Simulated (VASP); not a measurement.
# Ir (Fm-3m) in VASP: relaxation of cell and atoms with PBE

Aim: the relaxation of cell and atoms of Ir with PBE.

Everything below comes from runs of VASP 6.6.1. Logs are shortened: lines on timing, memory, paths and dates and some standing lists are left out, and cuts for length are marked.

## (1) The cell of the first run

It takes space group Fm-3m (No. 225, cubic). Conventional cell: a = 3.871 Å, b = 3.871 Å, c = 3.871 Å, α = 90.00°, β = 90.00°, γ = 90.00°. Ir (site symmetry m-3m) has 12 Ir at 2.74 Å within 3.6 Å.

## (2) Relaxation of cell and atoms, PBE

Contents of INCAR:

```
PREC     = Accurate       # precision mode
ENCUT    = 500            # plane-wave cutoff, eV
EDIFF    = 1E-7           # SCF threshold, eV
ISMEAR   = -1             # smearing method
SIGMA    = 0.15           # smearing width, eV
LREAL    = False          # projectors in reciprocal space
LASPH    = True           # aspherical terms in the spheres
NELM     = 120            # most SCF steps
ALGO     = Normal         # electronic algorithm
ISIF     = 3              # what is computed and relaxed
LWAVE    = False          # write WAVECAR
LCHARG   = False          # write CHGCAR
GGA      = PE             # functional
IBRION   = 2              # ionic algorithm
NSW      = 80             # ionic steps
EDIFFG   = -0.001         # ionic threshold
GGA_COMPAT= False        
NELMIN   = 4
```

Contents of KPOINTS:

```
Automatic mesh
0
Gamma
  20 20 20
```

Contents of POSCAR:

```
Ir
1.0
    0.0000000000      1.9352838162      1.9352838162
    1.9352838162      0.0000000000      1.9352838162
    1.9352838162      1.9352838162      0.0000000000
Ir
1
Direct
    0.0000000000      0.0000000000      0.0000000000
```

Potentials or basis: VASP PAW PBE potentials, release 64 (Ir).

Run with:

```console
> cat potpaw_PBE.64/Ir/POTCAR > POTCAR
> mpirun -np 1 vasp_std > vasp.out
```

OUTCAR:

```text
PREC = Accurate
   ENCUT = 500
   EDIFF = 1E-7
   ISMEAR = -1
   LREAL = False
   LASPH = True
   NELM = 120
   ISIF = 3
   GGA = PE
   IBRION = 2
   NSW = 80
   EDIFFG = -0.001
   NELMIN = 4

 ion  position               nearest neighbor table
   1  0.000  0.000  0.000-

  LATTYP: Found a face centered cubic cell.
 ALAT       =     3.8705676324

  Lattice vectors:

 A1 = (   0.0000000000,   1.9352838162,   1.9352838162)
 A2 = (   1.9352838162,   0.0000000000,   1.9352838162)
 A3 = (   1.9352838162,   1.9352838162,   0.0000000000)

Analysis of symmetry for initial positions (statically):
=====================================================================
 Subroutine PRICEL returns:
 Original cell was already a primitive cell.

 Routine SETGRP: Setting up the symmetry group for a
 face centered cubic supercell.

 Subroutine GETGRP returns: Found 48 space group operations
 (whereof 48 operations were pure point group operations)
 out of a pool of 48 trial point group operations.

The static configuration has the point symmetry O_h .

Analysis of symmetry for dynamics (positions and initial velocities):
=====================================================================
 Subroutine PRICEL returns:
 Original cell was already a primitive cell.

 Routine SETGRP: Setting up the symmetry group for a
 face centered cubic supercell.

 Subroutine GETGRP returns: Found 48 space group operations
 (whereof 48 operations were pure point group operations)
 out of a pool of 48 trial point group operations.

The dynamic configuration has the point symmetry O_h .

 Subroutine INISYM returns: Found 48 space group operations
 (whereof 48 operations are pure point group operations),
 and found     1 'primitive' translations

----------------------------------------------------------------------------------------

                                     Primitive cell

  volume of cell :      14.4965

  direct lattice vectors                    reciprocal lattice vectors
     0.000000000  1.935283816  1.935283816    -0.258360038  0.258360038  0.258360038
     1.935283816  0.000000000  1.935283816     0.258360038 -0.258360038  0.258360038
     1.935283816  1.935283816  0.000000000     0.258360038  0.258360038 -0.258360038

  length of vectors
     2.736904620  2.736904620  2.736904620     0.447492712  0.447492712  0.447492712
[... 91 lines left out ...]
   NUPDOWN=      -1.0000    fix difference up-down
   EMIN   =  10.00;   EMAX   =-10.00  energy-range for DOS
   EFERMI =   0.00;   METHOD = LEGACY
   ISMEAR =    -1;   SIGMA  =   0.15  broadening in eV -4-tet -1-fermi 0-gaus
   EFERMI_NEDOS =   21; number of points for ismear=-14 and -15
   IALGO  =     38    algorithm
   IMIX   =      4    mixing-type and parameters
     AMIX     =   0.40;   BMIX     =  1.00
     AMIX_MAG =   1.60;   BMIX_MAG =  1.00
  volume/ion in A,a.u.               =      14.50        97.83
  Fermi-wavevector in a.u.,A,eV,Ry     =   1.396586  2.639165 26.537515  1.950452
  Thomas-Fermi vector in A             =   2.519926
   LORBIT       =      0    0 simple, 1 ext, 2 COOP (PROOUT), +10 PAW based schemes
   GGA     = PE    functional components
   LHFCALC =     F    Hartree Fock is set to
   AEXX    =    0.0000 exact exchange contribution
   IVDW    =     0    specifies the selected vdW correction
   LEPSILON=     F    determine dielectric tensor
   LRPA    =     F    only Hartree local field effects (RPA)
 conjugate gradient relaxation of ions
 non-spin polarized calculation
  energy-cutoff  :      500.00
  volume of cell :       14.50
 maximum number of plane-waves:       380
   NGX =  9   NGY =  9   NGZ =  9

--------------------------------------- Ionic step        1  -------------------------------------------

 number of electron       9.0000000 magnetization

 Free energy of the ion-electron system (eV)
  ---------------------------------------------------
  ext. energy  EPLUGINS =         0.00000000
  ---------------------------------------------------
  free energy    TOTEN  =        -8.88600677 eV

  energy without entropy =       -8.81402794  energy(sigma->0) =       -8.85001736

------------------------ aborting loop because EDIFF is reached ----------------------------------------

  FORCE on cell =-STRESS in cart. coord.  units (eV):
  Direction    XX          YY          ZZ          XY          YZ          ZX
  --------------------------------------------------------------------------------------
  -------------------------------------------------------------------------------------
  Total        0.1016504      0.1016504      0.1016504      0.0000000     -0.0000000     -0.0000000
  in kB       11.2345523     11.2345523     11.2345523      0.0000000     -0.0000000     -0.0000000
  external PRESSURE =      11.2345523 kB  Pullay stress =       0.0000000 kB
[... 92 lines left out ...]
--------------------------------------- Ionic step        4  -------------------------------------------

 number of electron       9.0000000 magnetization

 Free energy of the ion-electron system (eV)
  ---------------------------------------------------
  ext. energy  EPLUGINS =         0.00000000
  ---------------------------------------------------
  free energy    TOTEN  =        -8.88616459 eV

  energy without entropy =       -8.81369671  energy(sigma->0) =       -8.84993065

 E-fermi :   9.8967     XC(G=0): -13.8238

 val. band max:        9.8927651448   @ k =  -0.4000   0.4500   0.0500
 cond. band min:       9.9170072451   @ k =   0.5000   0.4000   0.1000
 fundamental gap:      0.0242421004
 Fermi energy:         9.8966747227

 k-point     1 :       0.0000    0.0000    0.0000
  band No.  band energies     occupation
      1      -0.8910      2.00000
      2       6.2100      2.00000
      3       6.2100      2.00000
      4       6.2100      2.00000
      5       8.7817      1.99882
      6       8.7817      1.99882
      7      24.3107      0.00000
      8      29.7307      0.00000
[... 243 lines left out ...]
 k-point    24 :      -0.3500    0.0500    0.0000
  band No.  band energies     occupation
      1       2.1641      2.00000
      2       6.2722      2.00000
      3       6.3775      2.00000
      4       6.9933      2.00000
      5       9.7674      1.40605
      6      10.5153      0.03184
      7      19.9075      0.00000
      8      24.9687      0.00000

 [... further k-points ...]

------------------------ aborting loop because EDIFF is reached ----------------------------------------

  FORCE on cell =-STRESS in cart. coord.  units (eV):
  Direction    XX          YY          ZZ          XY          YZ          ZX
  --------------------------------------------------------------------------------------
  -------------------------------------------------------------------------------------
  Total       -0.0007057     -0.0007057     -0.0007057      0.0000000      0.0000000      0.0000000
  in kB       -0.0777368     -0.0777368     -0.0777368      0.0000000      0.0000000      0.0000000
  external PRESSURE =      -0.0777368 kB  Pullay stress =       0.0000000 kB
[... 16 lines left out ...]
  FREE ENERGIE OF THE ION-ELECTRON SYSTEM (eV)
  ---------------------------------------------------
  free  energy   TOTEN  =        -8.8861645933 eV

  energy  without entropy=       -8.8136967102  energy(sigma->0) =       -8.84993065

 reached required accuracy - stopping structural energy minimisation
```

OSZICAR:

```text
N       E                     dE             d eps       ncg     rms          rms(c)
DAV:   1     0.413635164306E+02    0.41364E+02   -0.43912E+03  4184   0.985E+02
DAV:   2    -0.882799062474E+01   -0.50192E+02   -0.48317E+02  4120   0.204E+02
DAV:   3    -0.944599987845E+01   -0.61801E+00   -0.61686E+00  5896   0.304E+01
[... 28 lines left out ...]
       N       E                     dE             d eps       ncg     rms          rms(c)
DAV:   1    -0.888616490769E+01   -0.21396E-06   -0.78458E-06  4400   0.462E-02    0.391E-03
DAV:   2    -0.888616468351E+01    0.22418E-06   -0.49770E-07  4216   0.969E-03    0.139E-03
DAV:   3    -0.888616462005E+01    0.63460E-07   -0.86833E-08  2104   0.378E-03    0.487E-04
DAV:   4    -0.888616459329E+01    0.26760E-07   -0.77431E-09  2104   0.120E-03
   4 F= -.88861646E+01 E0= -.88499307E+01  d E =-.157823E-03
```

It took 55 s on 1 thread of Intel Xeon 8481C, shared host; peak memory 0.16 GiB.

Results:

```yaml
Free_energy: -8.8862 eV
Relaxed_volume: 14.54 Å³/atom
Relaxed_cell: a = 2.740 Å, b = 2.740 Å, c = 2.740 Å, α = 60.00°, β = 60.00°, γ = 60.00°
Space_group_after_relaxing_to_0.1_Å: Fm-3m (No. 225)
Energy_gained_by_relaxing: 0.2 meV/atom
Ionic_steps: 4
Pressure_after_relaxing: 0.0 GPa
Band_gap_on_the_k_mesh: zero (an odd number of electrons rules out a gap without spin polarisation)
```

Step by step:
| step | energy change (eV) | largest force (eV/Å) | pressure (GPa) | volume (Å³) |
| --- | --- | --- | --- | --- |
| 1 | 0.0000 | 0.0000 | 1.12 | 14.50 |
| 2 | 0.0019 | 0.0000 | -3.84 | 14.71 |
| 3 | -0.0002 | 0.0000 | 0.01 | 14.54 |
| 4 | -0.0002 | 0.0000 | -0.01 | 14.54 |

Final structure:
```yaml
crystal:
  lattice:
    - [0.00000, 1.93738, 1.93738]
    - [1.93738, 0.00000, 1.93738]
    - [1.93738, 1.93738, 0.00000]
  atoms:
    - { symbol: Ir, position: [0.00000, 0.00000, 0.00000] }
```

Levels at points of the mesh, in eV from the Fermi level:
| k point | band 2 | band 3 | band 4 | band 5 | band 6 | band 7 |
| --- | --- | --- | --- | --- | --- | --- |
| (0.00, 0.00, 0.00) | -3.69 | -3.69 | -3.69 | -1.11 | -1.11 | 14.41 |
| (0.50, 0.00, 0.00) | -3.78 | -3.78 | -0.65 | 0.89 | 0.89 | 7.02 |
| (0.50, 0.50, 0.00) | -7.00 | 0.85 | 1.44 | 1.44 | 1.74 | 10.17 |

Caveat: spin-orbit coupling is left out, which moves the levels of the heavy elements.

The gap in the log of VASP goes by the Fermi energy; the results here count the filled bands.